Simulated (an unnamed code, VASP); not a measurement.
# Two plane-wave programs on BaW3

```
Ba W
1.0
     4.30373    0.00000    0.00000
     0.00000    4.30373    0.00000
     0.00000    0.00000    4.30373
Ba W
1 3
Direct
  0.00000 0.00000 0.00000
  0.00000 0.50000 0.50000
  0.50000 0.00000 0.50000
  0.50000 0.50000 0.00000
```

Alike in both runs: functional PBE; k mesh 12 × 12 × 12; occupations gaussian, width 0.1 eV; no spin polarisation.

The unnamed code relaxed the structure, and its values are those at the end. VASP's run is a single point on that final structure, the one shown.

|  | VASP | unnamed code |
| --- | --- | --- |
| version | VASP 6.6.1 | unnamed code |
| potentials or method | VASP PAW PBE potentials, release 64 (Ba_sv, W_sv) | scalar-relativistic, plane waves, PAW |
| plane-wave cutoff (eV) | 520 | 420 |
| valence electrons in the cell | 52 | 52 |

```csv
,VASP,unnamed code,unnamed code less VASP
gap on the k mesh at the Fermi level (eV),none,none,-
pressure (GPa),2.6,0.0,-2.63
```

A gap of «none» marks a metal or a gap that the smearing closes.

Neither program's run includes spin-orbit coupling.

Cost of the runs:

|  | unnamed code | VASP |
| --- | --- | --- |
| wall time | 57 s | not given |
| run on | 1 thread | 1 core |
| processor | Arm Neoverse V1 | Intel Xeon Platinum 8488C (Sapphire Rapids) |
| launch command | `dft run input.yaml --threads 1 --pin off --max-ram 2560MiB --backend cpu --events-out ev --progress --plain --runs-dir out` | `mpirun -np 1 vasp_std > vasp.out` |

Each time is that of a single run on a shared host, so it is rough. The unnamed code's time covers its whole relaxation, of 4 steps. The unnamed code was a development build. These times show the scale of the cost.
